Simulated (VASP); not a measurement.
A run of VASP 6.6.1 is set up as follows.

INCAR

```
SYSTEM = CoSi
PREC = Accurate
ENCUT = 520
EDIFF = 1E-6
ISMEAR = 0
SIGMA = 0.15
LREAL = .FALSE.
LASPH = .TRUE.
NELM = 100
ALGO = Normal
ISIF = 2
LWAVE = .FALSE.
LCHARG = .FALSE.
GGA = PE
NBANDS = 36
```

Contents of KPOINTS:

```
Automatic mesh
0
G
  8 8 8
  0 0 0
```

Contents of POSCAR:

```
CoSi
1.0
    4.4308490736      0.0000000000      0.0000000000
    0.0000000000      4.4308490736      0.0000000000
    0.0000000000      0.0000000000      4.4308490736
Co Si
4 4
Direct
    0.1331852205      0.1418899144      0.1483861473
    0.4378169278      0.8768840704      0.6214482643
    0.6331852205      0.3518520906      0.8583483235
    0.8431473967      0.6418899144      0.3583483235
    0.8313260190      0.8400307129      0.8465269458
    0.6450065982      0.1537112921      0.3465269458
    0.3313260190      0.6537112921      0.1602075250
    0.1450065982      0.3400307129      0.6602075250
```

Potentials or basis: VASP PAW PBE potentials, release 64 (Co, Si).

The run is started by

```bash
$ cat potpaw_PBE.64/Co/POTCAR potpaw_PBE.64/Si/POTCAR > POTCAR
$ mpirun -np 1 vasp_std > vasp.out
```

(1) Estimate the band gap on the k mesh.

(2) Estimate the largest force.

(3) What does it give for the pressure?

## Answers

(1) zero (bands 26 and 27 overlap by 0.27 eV).

(2) 7.579 eV/Å.

(3) 9.9 GPa.

Caveat: the cell differs from its parent crystal (atom 2 moved 0.45 Å); the cell stands under pressure; the run has no spin polarisation; forces of over 1 eV/Å act on the atoms, so gaps and moduli don't describe the material at rest.

The PBE single point behind this (8 atoms in its input) took 15 min of wall time on one MPI rank of AMD EPYC 7R43 (Zen 3). The host was shared with other jobs, which can slow a run.
